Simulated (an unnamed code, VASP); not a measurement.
SrO: VASP beside the unnamed code

```
Sr O
1.0
     3.23681    0.00000    0.00000
    -1.61841    2.80316    0.00000
     0.00000    0.00000    7.83786
Sr O
2 2
Direct
  0.00000 0.00000 0.79924
  0.00000 0.00000 0.20076
  0.33333 0.66667 0.00000
  0.66667 0.33333 0.00000
```

Alike in both runs: task relaxation of cell and atoms; functional PBE; k mesh 6 × 6 × 2; occupations gaussian, width 0.1 eV; no spin polarisation.

|  | VASP | unnamed code |
| --- | --- | --- |
| version | VASP 6.6.1 | unnamed code |
| potentials or method | VASP PAW PBE potentials, release 64 (Sr_sv, O_h) | scalar-relativistic, plane waves, PAW |
| plane-wave cutoff (eV) | 1340 | 420 |
| valence electrons in the cell | 32 | 32 |

VASP gave:

| Property | Result |
| --- | --- |
| gap on the k mesh at the Fermi level, each at its own relaxed structure (eV) | none |
| relaxed volume (Å³/atom) | 24.39 |
| relaxed length of the cell vector where the two differ most in proportion (Å) | 7.234 |

Task: Which values does the unnamed code return?

Result: gap on the k mesh at the Fermi level, each at its own relaxed structure (eV): none; relaxed volume (Å³/atom): 24.41; relaxed length of the cell vector where the two differ most in proportion (Å): 7.258.

A gap of «none» marks a metal or a gap that the smearing closes.

The k mesh is coarse, so the values compare programs but aren't converged. Noted on VASP's run: the volume moved by over 15 %.

How long it took:

- unnamed code: 17 s of wall time on 1 thread of an Arm Neoverse V1, started by `dft run input.yaml --threads 1 --pin off --max-ram 2048MiB --backend cpu --events-out ev --progress --plain --runs-dir out`.

Each time is that of a single run on a host shared with other jobs, which can slow it. The unnamed code's time covers its whole relaxation, of 10 steps. The unnamed code was a development build.
